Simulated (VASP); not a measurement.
Input of a VASP 6.6.1 run:

Contents of INCAR:

```
ALGO = Normal
EDIFF = 1E-7
EDIFFG = -0.01
ENCUT = 600
GGA = PE
IBRION = 2
ISIF = 4
ISMEAR = 0
LASPH = T
LCHARG = F
LREAL = F
LWAVE = F
NELM = 60
NSW = 60
PREC = Accurate
SIGMA = 0.05
```

File KPOINTS:

```
k-points
0
Gamma
  10 10 6
```

File POSCAR:

```
BiP
1.0
    4.1102594761      0.0000000000      0.0000000000
   -2.0551297380      3.5595891224      0.0000000000
    0.0000000000      0.0000000000      7.2863186265
Bi P
2 2
Direct
    0.0000000000      0.0000000000      0.0000000000
    0.0000000000      0.0000000000      0.5000000000
    0.3333333333      0.6666666667      0.2500000000
    0.6666666667      0.3333333333      0.7500000000
```

Potentials or basis: VASP PAW PBE potentials, release 64 (Bi_d, P).

Launch:

```console
$ cat potpaw_PBE.64/Bi_d/POTCAR potpaw_PBE.64/P/POTCAR > POTCAR
$ mpirun -np 1 vasp_std > vasp.out
```

Question: Estimate the band gap on the k mesh.

Answer: Zero (bands 20 and 21 overlap by 0.80 eV).

Final structure:
```xyz
4
Lattice="4.1175 0.0000 0.0000 -2.0588 3.5659 0.0000 0.0000 0.0000 7.2607" Properties=species:S:1:pos:R:3 pbc="T T T"
Bi    0.0000    0.0000    0.0000
Bi    0.0000    0.0000    3.6303
P     0.0000    2.3772    1.8152
P     2.0588    1.1886    5.4455
```

Caveat: spin-orbit coupling is left out, which moves the levels of the heavy elements.

Run time: the PBE cell relaxation behind this (4 atoms in its input) took 2.7 min of wall time on one MPI rank of Intel Xeon 6975P-C (Granite Rapids). The host was shared with other jobs.
